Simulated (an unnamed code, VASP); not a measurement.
## Si8HO16: VASP beside the unnamed code

```
Si O H
1.0
     9.96400    0.00000    0.00000
     0.00000    9.96400    0.00000
     0.00000    0.00000    6.96300
Si O H
16 32 2
Direct
  0.15064 0.15064 0.00000
  0.09746 0.39876 0.26402
  0.35273 0.35273 0.50000
  0.39876 0.09746 0.73598
  0.14649 0.64039 0.99624
  0.09443 0.89087 0.23908
  0.34223 0.83913 0.49565
  0.40250 0.59485 0.75809
  0.64039 0.14649 0.00376
  0.59485 0.40250 0.24191
  0.83913 0.34223 0.50435
  0.89087 0.09443 0.76092
  0.65611 0.65611 0.00000
  0.59560 0.90056 0.25588
  0.84841 0.84841 0.50000
  0.90056 0.59560 0.74412
  0.12873 0.04215 0.16963
  0.19571 0.37983 0.44874
  0.39292 0.43921 0.68970
  0.30018 0.13752 0.91192
  0.37983 0.19571 0.55126
  0.43921 0.39292 0.31030
  0.13752 0.30018 0.08808
  0.04215 0.12873 0.83037
  0.10803 0.55148 0.18408
  0.18881 0.84939 0.41958
  0.36918 0.94401 0.67011
  0.30410 0.62053 0.94129
  0.36328 0.68792 0.57553
  0.44182 0.86675 0.31541
  0.11832 0.79597 0.05267
  0.05757 0.60258 0.80767
  0.60258 0.05757 0.19233
  0.68792 0.36328 0.42447
  0.86675 0.44182 0.68459
  0.79597 0.11832 0.94733
  0.84939 0.18881 0.58042
  0.94401 0.36918 0.32989
  0.62053 0.30410 0.05871
  0.55148 0.10803 0.81592
  0.62610 0.55624 0.17917
  0.69214 0.87200 0.44015
  0.88413 0.93967 0.68728
  0.81005 0.63800 0.92851
  0.87200 0.69214 0.55985
  0.93967 0.88413 0.31272
  0.63800 0.81005 0.07149
  0.55624 0.62610 0.82083
  0.11976 0.12478 0.56515
  0.12478 0.11976 0.43485
```

Alike in both runs: task single point; functional PBE; dispersion D4; k mesh 1 × 1 × 2; occupations gaussian, width 0.02 eV; no spin polarisation.

|  | VASP | unnamed code |
| --- | --- | --- |
| version | VASP 6.6.1 | unnamed code |
| potentials or method | VASP PAW PBE potentials, release 64 (Si, O, H) | scalar-relativistic, plane waves, PAW |
| plane-wave cutoff (eV) | 520 | 420 |
| valence electrons in the cell | 258 | 258 |

```tsv
	VASP	unnamed code	unnamed code less VASP
gap on the k mesh at the Fermi level (eV)	5.69	5.69	0.000
least direct gap on the mesh (eV)	5.77	5.77	0.000
```

The k mesh is coarse, so the values compare programs but aren't converged.

Time and hardware:

- unnamed code: 1.5 s of wall time on 8 threads of an Intel Xeon 6975P-C (Granite Rapids), started by `dft run input.yaml --threads 8 --pin off --max-ram 32768MiB --backend cpu --events-out ev --progress --plain --runs-dir out`.

Each run was timed once on a shared host, so it is rough. A time includes anything else that the run computed. The unnamed code was a development build.
